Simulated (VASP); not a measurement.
# Fe (P6_3/mmc) in VASP: single point with PBE

Aim: the single point of Fe with PBE.

Everything below comes from runs of VASP 6.6.1. Logs are shortened: lines on timing, memory, paths and dates and some standing lists are left out, and cuts for length are marked.

### Step 1. The cell of the first run

Symmetry: P6_3/mmc, No. 194, hexagonal system. The conventional cell has a = 2.522 Å, b = 2.522 Å, c = 4.387 Å, α = 90.00°, β = 90.00°, γ = 120.00°. Fe (site symmetry -6m2) has 12 Fe at 2.52 to 2.63 Å within 3.3 Å.

This isn't the form of Fe at room conditions, which is bcc.

### Step 2. Single point, PBE, collinear spin, ferromagnetic start

The input, INCAR:

```
SYSTEM = Fe
ALGO = Normal
EDIFF = 1E-6
ENCUT = 690
GGA = PE
GGA_COMPAT = .False.
ISIF = 2
ISMEAR = 0
ISPIN = 2
LASPH = .True.
LCHARG = .True.
LELF = .True.
LMAXMIX = 4
LORBIT = 11
LREAL = .False.
LVHAR = .True.
LWAVE = .False.
MAGMOM = 3.2 3.2
NBANDS = 27
NELM = 200
PREC = Accurate
SIGMA = 0.1
```

The input, KPOINTS:

```
k-points
0
Gamma
  9 9 4
  0 0 0
```

The input, POSCAR:

```
Fe
1.0
    2.5216045073      0.0000000000      0.0000000000
   -1.2608022537      2.1837735616      0.0000000000
    0.0000000000      0.0000000000      4.3874310984
Fe
2
Direct
    0.3333333333      0.6666666667      0.2500000000
    0.6666666667      0.3333333333      0.7500000000
```

Potentials or basis: VASP PAW PBE potentials, release 64 (Fe_sv).

On the command line:

```console
$ cat potpaw_PBE.64/Fe_sv/POTCAR > POTCAR
$ mpirun -np 1 vasp_std > vasp.out
```

OUTCAR:

```text
SYSTEM = Fe
   EDIFF = 1E-6
   ENCUT = 690
   GGA = PE
   ISIF = 2
   ISMEAR = 0
   ISPIN = 2
   LASPH = .True.
   LORBIT = 11
   LREAL = .False.
   NELM = 200
   PREC = Accurate

 ion  position               nearest neighbor table
   1  0.333  0.667  0.250-
   2  0.667  0.333  0.750-

  LATTYP: Found a hexagonal cell.
 ALAT       =     2.5216045073
 C/A-ratio  =     1.7399362532

  Lattice vectors:

 A1 = (   2.5216045073,   0.0000000000,   0.0000000000)
 A2 = (  -1.2608022537,   2.1837735616,   0.0000000000)
 A3 = (   0.0000000000,   0.0000000000,   4.3874310984)

Analysis of symmetry for initial positions (statically):
=====================================================================
 Subroutine PRICEL returns:
 Original cell was already a primitive cell.

 Routine SETGRP: Setting up the symmetry group for a
 hexagonal supercell.

 Subroutine GETGRP returns: Found 24 space group operations
 (whereof 12 operations were pure point group operations)
 out of a pool of 24 trial point group operations.

The static configuration has the point symmetry D_3d.
 The point group associated with its full space group is D_6h.

Analysis of symmetry for dynamics (positions and initial velocities):
=====================================================================
 Subroutine PRICEL returns:
 Original cell was already a primitive cell.

 Routine SETGRP: Setting up the symmetry group for a
 hexagonal supercell.

 Subroutine GETGRP returns: Found 24 space group operations
 (whereof 12 operations were pure point group operations)
 out of a pool of 24 trial point group operations.

The dynamic configuration has the point symmetry D_3d.
 The point group associated with its full space group is D_6h.

Analysis of structural, dynamic, and magnetic symmetry:
=====================================================================
 Subroutine PRICEL returns:
 Original cell was already a primitive cell.

 Routine SETGRP: Setting up the symmetry group for a
 hexagonal supercell.

 Subroutine GETGRP returns: Found 24 space group operations
 (whereof 12 operations were pure point group operations)
 out of a pool of 24 trial point group operations.

The overall configuration has the point symmetry D_3d.
 The point group associated with its full space group is D_6h.

 Subroutine INISYM returns: Found 24 space group operations
 (whereof 12 operations are pure point group operations),
 and found     1 'primitive' translations

----------------------------------------------------------------------------------------

                                     Primitive cell

  volume of cell :      24.1599

  direct lattice vectors                    reciprocal lattice vectors
     2.521604507  0.000000000  0.000000000     0.396572895  0.228961468  0.000000000
    -1.260802254  2.183773562  0.000000000     0.000000000  0.457922936  0.000000000
     0.000000000  0.000000000  4.387431098     0.000000000  0.000000000  0.227923807

  length of vectors
     2.521604507  2.521604507  4.387431098     0.457922936  0.457922936  0.227923807

  position of ions in fractional coordinates (direct lattice)
     0.333333333  0.666666667  0.250000000
     0.666666667  0.333333333  0.750000000

  ion indices of the primitive-cell ions
   primitive index   ion index
                 1           1
                 2           2

----------------------------------------------------------------------------------------

 KPOINTS: k-points

Automatic generation of k-mesh.
 Grid dimensions read from file:
 generate k-points for:    9    9    4

 Generating k-lattice:

  Cartesian coordinates                     Fractional coordinates (reciprocal lattice)
     0.044063655  0.025440163  0.000000000     0.111111111 -0.000000000  0.000000000
     0.000000000  0.050880326  0.000000000     0.000000000  0.111111111  0.000000000
     0.000000000  0.000000000  0.056980952     0.000000000  0.000000000  0.250000000

  Length of vectors
     0.050880326  0.050880326  0.056980952

  Shift w.r.t. Gamma in fractional coordinates (k-lattice)
     0.000000000  0.000000000  0.000000000

 Subroutine IBZKPT returns following result:
 ===========================================

 Found     36 irreducible k-points:

 Following reciprocal coordinates:
            Coordinates               Weight
  0.000000  0.000000  0.000000      1.000000
  0.111111  0.000000  0.000000      6.000000
  0.222222  0.000000  0.000000      6.000000
  0.333333  0.000000  0.000000      6.000000
  0.444444  0.000000  0.000000      6.000000
  0.111111  0.111111  0.000000      6.000000
[... 16 lines left out ...]
  0.333333  0.222222  0.250000     24.000000
  0.333333  0.333333  0.250000      4.000000
 [... further k-points ...]
   k-points           NKPTS =     36   k-points in BZ     NKDIM =     36   number of bands    NBANDS=     27
   number of dos      NEDOS =    301   number of ions     NIONS =      2
   total plane-waves  NPLWV =  23040
   dimension x,y,z NGX =    24 NGY =   24 NGZ =   40
   dimension x,y,z NGXF=    48 NGYF=   48 NGZF=   80
   ions per type =               2
   NGX,Y,Z   is equivalent  to a cutoff of  15.82, 15.82, 15.16 a.u.
   NGXF,Y,Z  is equivalent  to a cutoff of  31.65, 31.65, 30.31 a.u.
 SYSTEM =  Fe
   PREC   = accura    normal or accurate (medium, high low for compatibility)
   ISTART =      0    job   : 0-new  1-cont  2-samecut
   ICHARG =      2    charge: 1-file 2-atom 10-const
   ISPIN  =      2    spin polarized calculation?
   LNONCOLLINEAR =      F non collinear calculations
   LSORBIT =      F    spin-orbit coupling
   LASPH  =      T    aspherical Exc in radial PAW
   ENCUT  =  690.0 eV  50.71 Ry    7.12 a.u.   5.40  5.40  9.40*2*pi/ulx,y,z
   NELM   =    200;   NELMIN=  2; NELMDL= -5     # of ELM steps
   EDIFF  = 0.1E-05   stopping-criterion for ELM
   LREAL  =      F    real-space projection
   EDIFFG = 0.1E-04   stopping-criterion for IOM
   NSW    =      0    number of steps for IOM
   IBRION =     -1    ionic relax: 0-MD 1-quasi-New 2-CG
   NFREE  =      0    steps in history (QN), initial steepest desc. (CG)
   ISIF   =      2    stress and relaxation
   ISYM   =      2    0-nonsym 1-usesym 2-fastsym
   POTIM  = 0.5000    time-step for ionic-motion
   TEBEG  =    0.0;   TEEND  =   0.0 temperature during run
   PSTRESS=    0.0 pullay stress
   NELECT =      32.0000    total number of electrons
   NUPDOWN=      -1.0000    fix difference up-down
   EMIN   =  10.00;   EMAX   =-10.00  energy-range for DOS
   EFERMI =   0.00;   METHOD = LEGACY
   ISMEAR =     0;   SIGMA  =   0.10  broadening in eV -4-tet -1-fermi 0-gaus
   EFERMI_NEDOS =   21; number of points for ismear=-14 and -15
   IALGO  =     38    algorithm
   IMIX   =      4    mixing-type and parameters
     AMIX     =   0.40;   BMIX     =  1.00
     AMIX_MAG =   1.60;   BMIX_MAG =  1.00
  volume/ion in A,a.u.               =      12.08        81.52
  Fermi-wavevector in a.u.,A,eV,Ry     =   1.797877  3.397494 43.978928  3.232360
  Thomas-Fermi vector in A             =   2.859129
   LORBIT       =     11    0 simple, 1 ext, 2 COOP (PROOUT), +10 PAW based schemes
   GGA     = PE    functional components
   LHFCALC =     F    Hartree Fock is set to
   AEXX    =    0.0000 exact exchange contribution
   IVDW    =     0    specifies the selected vdW correction
   LEPSILON=     F    determine dielectric tensor
   LRPA    =     F    only Hartree local field effects (RPA)
 spin polarized calculation
 Gauss-broadening in eV      SIGMA  =   0.10
  energy-cutoff  :      690.00
  volume of cell :       24.16
 maximum number of plane-waves:      1009
 NGX is ok and might be reduce to    24
   NGX = 11   NGY = 11   NGZ = 19

 number of electron      32.0000017 magnetization       5.1740079

 Free energy of the ion-electron system (eV)
  ---------------------------------------------------
  ext. energy  EPLUGINS =         0.00000000
  ---------------------------------------------------
  free energy    TOTEN  =       -16.31913334 eV

  energy without entropy =      -16.30598656  energy(sigma->0) =      -16.31255995

 E-fermi :  11.3426     XC(G=0): -13.3243

 val. band max:       11.3232000580   @ k =   0.3333   0.2222   0.0000
 cond. band min:      11.3517452318   @ k =   0.4444   0.0000   0.0000
 fundamental gap:      0.0285451738
 Fermi energy:        11.3426361662

 spin component 1

 k-point     1 :       0.0000    0.0000    0.0000
  band No.  band energies     occupation
      1     -76.8845      1.00000
      2     -76.8426      1.00000
      3     -43.0213      1.00000
      4     -42.7478      1.00000
      5     -42.7475      1.00000
      6     -42.7475      1.00000
[... 19 lines left out ...]
     26      35.5987      0.00000
     27      36.7231      0.00000

 k-point     2 :       0.1111    0.0000    0.0000
  band No.  band energies     occupation
      1     -76.8777      1.00000
      2     -76.8380      1.00000
      3     -43.0091      1.00000
      4     -42.7836      1.00000
      5     -42.7579      1.00000
      6     -42.7530      1.00000
[... 19 lines left out ...]
     26      35.6911      0.00000
     27      36.3742      0.00000

 k-point     3 :       0.2222    0.0000    0.0000
  band No.  band energies     occupation
      1     -76.8602      1.00000
      2     -76.8269      1.00000
      3     -42.9756      1.00000
      4     -42.8762      1.00000
      5     -42.8450      1.00000
      6     -42.7836      1.00000
[... 594 lines left out ...]
      1     -76.8151      1.00000
      2     -76.8084      1.00000
      3     -43.0161      1.00000
      4     -42.9961      1.00000
      5     -42.9054      1.00000
      6     -42.8731      1.00000
[... 19 lines left out ...]
     26      28.5848      0.00000
     27      31.6028      0.00000

 k-point    24 :       0.3333    0.3333    0.2500
  band No.  band energies     occupation
      1     -76.8089      1.00000
      2     -76.8089      1.00000
      3     -42.9727      1.00000
      4     -42.9680      1.00000
      5     -42.9680      1.00000
      6     -42.9229      1.00000
[... 19 lines left out ...]
     26      28.5951      0.00000
     27      28.5951      0.00000

 [... further k-points ...]

 spin component 2

 k-point     1 :       0.0000    0.0000    0.0000
  band No.  band energies     occupation
      1     -73.8456      1.00000
      2     -73.7991      1.00000
      3     -40.0552      1.00000
      4     -39.7755      1.00000
      5     -39.7755      1.00000
      6     -39.7451      1.00000
[... 19 lines left out ...]
     26      36.4610      0.00000
     27      37.4382      0.00000

 k-point     2 :       0.1111    0.0000    0.0000
  band No.  band energies     occupation
      1     -73.8381      1.00000
      2     -73.7941      1.00000
      3     -40.0413      1.00000
      4     -39.8162      1.00000
      5     -39.7871      1.00000
      6     -39.7826      1.00000
[... 19 lines left out ...]
     26      35.8358      0.00000
     27      36.5536      0.00000

 k-point     3 :       0.2222    0.0000    0.0000
  band No.  band energies     occupation
      1     -73.8187      1.00000
      2     -73.7818      1.00000
      3     -40.0030      1.00000
      4     -39.9207      1.00000
      5     -39.8861      1.00000
      6     -39.8158      1.00000
[... 594 lines left out ...]
      1     -73.7689      1.00000
      2     -73.7615      1.00000
      3     -40.0767      1.00000
      4     -40.0536      1.00000
      5     -39.9497      1.00000
      6     -39.9132      1.00000
[... 19 lines left out ...]
     26      29.2839      0.00000
     27      32.2379      0.00000

 k-point    24 :       0.3333    0.3333    0.2500
  band No.  band energies     occupation
      1     -73.7620      1.00000
      2     -73.7620      1.00000
      3     -40.0287      1.00000
      4     -40.0208      1.00000
      5     -40.0208      1.00000
      6     -39.9721      1.00000
[... 19 lines left out ...]
     26      29.3575      0.00000
     27      29.3575      0.00000

 [... further k-points ...]

------------------------ aborting loop because EDIFF is reached ----------------------------------------

  FORCE on cell =-STRESS in cart. coord.  units (eV):
  Direction    XX          YY          ZZ          XY          YZ          ZX
  --------------------------------------------------------------------------------------
  -------------------------------------------------------------------------------------
  Total       -0.2386780     -0.2386780     -0.2015604      0.0000000     -0.0000000      0.0000000
  in kB      -15.8280731    -15.8280731    -13.3665983      0.0000000     -0.0000000      0.0000000
  external PRESSURE =     -15.0075815 kB  Pullay stress =       0.0000000 kB

 VOLUME and BASIS-vectors are now :
 -----------------------------------------------------------------------------
  energy-cutoff  :      690.00
  volume of cell :       24.16
      direct lattice vectors                 reciprocal lattice vectors
     2.521604507  0.000000000  0.000000000     0.396572895  0.228961468  0.000000000
    -1.260802254  2.183773562  0.000000000     0.000000000  0.457922936  0.000000000
     0.000000000  0.000000000  4.387431098     0.000000000  0.000000000  0.227923807

 POSITION                                       TOTAL-FORCE (eV/Angst)
 -----------------------------------------------------------------------------------
     -0.00000      1.45585      1.09686         0.000000     -0.000000      0.000000
      1.26080      0.72792      3.29057        -0.000000      0.000000      0.000000
 -----------------------------------------------------------------------------------
    total drift:                               -0.000000      0.000000     -0.000000

  FREE ENERGIE OF THE ION-ELECTRON SYSTEM (eV)
  ---------------------------------------------------
  free  energy   TOTEN  =       -16.3191333429 eV

  energy  without entropy=      -16.3059865564  energy(sigma->0) =      -16.31255995

 total charge

# of ion       s       p       d       tot
------------------------------------------
    1        2.182   6.026   5.521  13.729
    2        2.182   6.026   5.521  13.729
--------------------------------------------------
tot          4.363  12.052  11.042  27.457

 magnetization (x)

# of ion       s       p       d       tot
------------------------------------------
    1       -0.002  -0.003   2.546   2.542
    2       -0.002  -0.003   2.546   2.542
--------------------------------------------------
tot         -0.003  -0.005   5.091   5.083
```

It took 61 s on 1 thread of AMD EPYC 7R13 (Zen 3), shared host; peak memory 0.17 GiB.

Results:

| Property | Result |
| --- | --- |
| Free energy | -16.3191 eV |
| Pressure | -1.5 GPa |
| Net moment | 5.17 μB per cell |
| Site moments | Fe +2.54 μB |
| Valence electrons inside the program's atomic spheres | Fe 13.73 |

Levels at points of the mesh, in eV from the Fermi level:
Spin up:
| k point | band 14 | band 15 | band 16 | band 17 | band 18 | band 19 | band 20 | band 21 | band 22 | band 23 |
| --- | --- | --- | --- | --- | --- | --- | --- | --- | --- | --- |
| (0.00, 0.00, 0.00) | -2.08 | -2.08 | -1.55 | -1.55 | -0.85 | -0.72 | -0.72 | 5.17 | 21.13 | 21.28 |
| (0.00, 0.00, 0.50) | -2.33 | -2.33 | -2.33 | -1.00 | -1.00 | -1.00 | -1.00 | 12.36 | 12.36 | 21.71 |
Spin down:
```tsv
k point	band 9	band 10	band 11	band 12	band 13	band 14	band 15	band 16	band 17	band 18
(0.00, 0.00, 0.00)	-8.13	-3.64	-0.67	-0.49	0.11	0.11	0.40	0.40	1.38	1.38
(0.00, 0.00, 0.50)	-6.16	-6.16	-1.01	-1.01	0.13	0.13	0.13	0.13	2.01	2.01
```
